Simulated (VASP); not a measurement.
Runs of VASP 6.6.1 on NaI. The structure is that of space group Fm-3m (No. 225), or close to it. The cells are those of the table. 

```tsv
task	cell	smearing	gap on the mesh (eV)	pressure (GPa)
single point	a = 4.428 Å, angles 60.0°, 2 atoms	gaussian 0.02 eV	3.63	0.0
relaxation of cell and atoms	relaxed from a = 4.428 Å, angles 60.0°, 2 atoms	gaussian 0.01 eV	3.63	0.0
relaxation of cell and atoms	relaxed from a = 4.428 Å, angles 60.0°, 2 atoms	gaussian 0.02 eV	3.63	0.0
single point	a = 4.427 Å, angles 60.0°, 2 atoms	gaussian 0.01 eV	3.63	0.0
relaxation of cell and atoms	relaxed from a = 4.577 Å, angles 60.0°, 2 atoms	gaussian 0.02 eV	3.63	0.0
single point	a = 4.577 Å, angles 60.0°, 2 atoms	gaussian 0.1 eV	3.35	(a)
```

Alike in all rows: level LDA; potentials or basis VASP PAW LDA potentials, release 64 (Na_pv, I); no spin polarisation; k mesh 6 × 6 × 6; cutoff (eV) 500.

Question: Fill in the values left out.

Answer: (a) -1.6.

Caveats: spin-orbit coupling is left out, which moves the levels of the heavy elements; the relaxation stopped at its first step, so nothing moved (at least some runs).

A k mesh can miss the band edges, and the runs leave out spin-orbit coupling on I.

Wall times with 2 atoms in the input: LDA single point (3 runs), 6.5 to 25 s each on one MPI rank of Intel Xeon (Emerald Rapids); LDA cell relaxation (3 runs), 6.3 to 36 s each on one MPI rank of Intel Xeon 8481C. Launch command: `mpirun -np 1 vasp_std > vasp.out`. Each time covers all that its run computed. The hosts were shared, so the times are rough.
